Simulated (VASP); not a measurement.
**BaS: single point with PBEsol**

BaS:

```xyz
2
Lattice="0.0000 3.2119 3.2119 3.2119 0.0000 3.2119 3.2119 3.2119 0.0000" Properties=species:S:1:pos:R:3 pbc="T T T"
Ba    0.0000    0.0000    0.0000
S     3.2119    3.2119    3.2119
```

```
Program             : VASP 6.6.1
Task                : single point
Functional          : PBEsol
Potentials or basis : VASP PAW PBE potentials, release 64 (Ba_sv, S)
Cutoff              : 520 eV
k mesh              : 6 × 6 × 6
Occupations         : methfessel-paxton, width 0.5 eV
Spin                : no spin polarisation
```

The pressure is -1.3 GPa. The band gap on the k mesh is 2.02 eV (least direct gap 2.17 eV).

Levels at points of the mesh, in eV from the valence-band top:
```
           k point  band 6  band 7  band 8  band 9  band 10  band 11
(0.00, 0.00, 0.00)    0.00    0.00    0.00    3.34     3.79     3.79
(0.50, 0.00, 0.00)   -1.95   -1.07   -1.07    5.42     5.48     6.21
(0.50, 0.50, 0.00)   -0.56   -0.15   -0.15    2.02     5.83     5.87
```

It took 21 s on 1 thread of Oxide Virtual Turin-like Processor, on a shared host, peak memory 0.17 GiB.

Caveat: the PAW data sets were made with another functional, which shifts forces and pressure a little; spin-orbit coupling is left out, which moves the levels of the heavy elements. A k mesh can miss the band edges.
